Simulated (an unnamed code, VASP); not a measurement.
Two plane-wave programs on Au3C

INCAR

```
SYSTEM = Au3C
  ALGO = Normal
  DIPOL = 0.5 0.5 0.367
  EDIFF = 1E-6
  ENCUT = 520
  GGA = PE
  IDIPOL = 3
  ISIF = 2
  ISMEAR = 0
  LASPH = .True.
  LCHARG = .False.
  LDIPOL = .True.
  LREAL = .False.
  LWAVE = .False.
  NBANDS = 26
  NELM = 100
  PREC = Accurate
  SIGMA = 0.1
```

Contents of KPOINTS:

```
k-points
0
Gamma
  9 9 1
  0 0 0
```

Contents of POSCAR:

```
Au3C
1.0
    2.9402049748      0.0000000000      0.0000000000
   -1.4701024874      2.5462922005      0.0000000000
    0.0000000000      0.0000000000     21.8974947720
Au C
3 1
Direct
    0.6666666667      0.3333333333      0.1826692981
    0.3333333333      0.6666666667      0.2945190844
    0.0000000000      0.0000000000      0.4063247812
    0.0000000000      0.0000000000      0.5830573271
```

Input for the unnamed code:

```yaml
crystal:
  lattice:
    - [2.9402049748, 0.0, 0.0]
    - [-1.4701024874, 2.5462922005, 0.0]
    - [0.0, 0.0, 21.897494772]
  atoms:
    - { symbol: Au, position: [0.6666666667, 0.3333333333, 0.1826692981] }
    - { symbol: Au, position: [0.3333333333, 0.6666666667, 0.2945190844] }
    - { symbol: Au, position: [0.0, 0.0, 0.4063247812] }
    - { symbol: C, position: [0.0, 0.0, 0.5830573271] }
basis:
  ecutwfc: 420
kpoints:
  mp_grid: { grid: [9, 9, 1] }
hamiltonian:
  xc: pbe
scf:
  occupations: { method: gaussian, width: 0.1 }
output:
  forces: true
  eigenvalues: true
efield:
  axis: 3
  dipole_correction: true
  ramp_width: 0.04
```

Alike in both runs: task single point; functional PBE; k mesh 9 × 9 × 1; occupations gaussian, width 0.1 eV; no spin polarisation.

|  | VASP | unnamed code |
| --- | --- | --- |
| version | VASP 6.6.1 | unnamed code |
| potentials or method | VASP PAW PBE potentials, release 64 (Au, C) | scalar-relativistic, plane waves, PAW |
| plane-wave cutoff (eV) | 520 | 420 |
| valence electrons in the cell | 37 | 61 |

```tsv
	VASP	unnamed code	unnamed code less VASP
gap on the k mesh at the Fermi level (eV)	none	none	-
rms of the force components (eV/Å)	0.065	0.064	-0.0011
```

Atom by atom the forces differ by 0.003 eV/Å (rms over components). A gap of «none» marks a metal or a gap that the smearing closes. VASP's potentials hold 37 valence electrons a cell and the unnamed code's 61, so a difference there can come from the potentials and not from the codes.

Spin-orbit coupling is off throughout.

Time and hardware:

- unnamed code: 5.2 s of wall time on 1 thread of an Intel Xeon Platinum 8488C (Sapphire Rapids), started by `dft run input.yaml --threads 1 --pin off --max-ram 3072MiB --backend cpu --events-out ev --progress --plain --runs-dir out`.

Each run was timed once on a shared host, so it is rough. A run may also have computed things that aren't shown. The unnamed code was a development build.
